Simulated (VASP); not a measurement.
Wanted: the native input for a VASP 6.6.1 run.

```yaml
Task: single point
Functional: LDA
Potentials_or_basis: VASP PAW LDA potentials, release 64 (Zr_sv, Ga_d)
Cutoff: 520 eV
k_mesh: 12 × 12 × 12
Occupations: fermi-dirac, width 0.03 eV
Spin: no spin polarisation
Dipole_correction: no
Further_INCAR_settings: ALGO = Normal; EDIFF = 1e-06; NBANDS = 34
```

The structure of ZrGa3 lies in POSCAR:

```
ZrGa3
1.0
   -2.0116279963      2.0116279963      4.4219342180
    2.0116279963     -2.0116279963      4.4219342180
    2.0116279963      2.0116279963     -4.4219342180
Zr Ga
1 3
Direct
    0.0000000000      0.0000000000      0.0000000000
    0.5000000000      0.5000000000      0.0000000000
    0.7500000000      0.2500000000      0.5000000000
    0.2500000000      0.7500000000      0.5000000000
```

One way to write it, as run:

INCAR

```
SYSTEM = ZrGa3
PREC = Accurate
ENCUT = 520
EDIFF = 1E-6
ISMEAR = -1
SIGMA = 0.03
LREAL = .FALSE.
LASPH = .TRUE.
NELM = 60
ALGO = Normal
ISIF = 2
LWAVE = .FALSE.
LCHARG = .FALSE.
GGA = CA
NBANDS = 34
```

KPOINTS

```
Automatic mesh
0
G
  12 12 12
  0 0 0
```

Potentials or basis: VASP PAW LDA potentials, release 64 (Zr_sv, Ga_d).

Command:

```sh
$ cat potpaw_LDA.64/Zr_sv/POTCAR potpaw_LDA.64/Ga_d/POTCAR > POTCAR
$ mpirun -np 1 vasp_std > vasp.out
```

Results of the run:

```
Pressure               : -8.4 GPa
Band gap on the k mesh : zero (an odd number of electrons rules out a gap without spin polarisation)
```

Caveat: the stress differs along the axes, from -11 to -3 GPa.

Wall time 6.9 min on 1 thread of Intel Xeon 8481C (shared host), peak memory 0.45 GiB.
